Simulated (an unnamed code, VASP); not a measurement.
**In3Se in VASP and in the unnamed code**

```
In Se
1.0
     4.00295    0.00000    0.00000
    -2.00148    3.46666    0.00000
     0.00000    0.00000    8.42752
In Se
3 1
Direct
  0.00000 0.00000 0.32685
  0.00000 0.00000 0.67315
  0.66667 0.33333 0.50000
  0.00000 0.00000 0.00000
```

Alike in both runs: task single point; functional PBE; k mesh 6 × 6 × 2; occupations gaussian, width 0.1 eV; no spin polarisation.

|  | VASP | unnamed code |
| --- | --- | --- |
| version | VASP 6.6.1 | unnamed code |
| potentials or method | VASP PAW PBE potentials, release 64 (In_d, Se) | scalar-relativistic, plane waves, PAW |
| plane-wave cutoff (eV) | 520 | 420 |
| valence electrons in the cell | 45 | 55 |

The unnamed code gave:

```
gap on the k mesh at the Fermi level (eV)                     : none
pressure (GPa)                                                : 7.7
traceless stress, the component that is largest in VASP (GPa) : -4.32
rms of the force components (eV/Å)                            : 1.257
```

Q: Estimate VASP's values.

A: gap on the k mesh at the Fermi level (eV): none; pressure (GPa): 7.7; traceless stress, the component that is largest in VASP (GPa): -4.32; rms of the force components (eV/Å): 1.259.

Atom by atom the forces differ by 0.002 eV/Å (rms over components). A gap of «none» marks a metal or a gap that the smearing closes. The functional is the same, so the differences come from potentials, cutoffs and numerics. VASP's potentials hold 45 valence electrons a cell and the unnamed code's 55, so a difference there can come from the potentials and not from the codes.

The k mesh is coarse, so the values compare programs but aren't converged.

Run times:

- unnamed code: 9.1 s of wall time on 1 thread of an AMD EPYC 7R43 (Zen 3), started by `dft run input.yaml --threads 1 --pin off --max-ram 2560MiB --backend cpu --events-out ev --progress --plain --runs-dir out`.

Each run was timed once on a shared host, so it is rough. A run may also have computed things that aren't shown. The unnamed code was a development build.
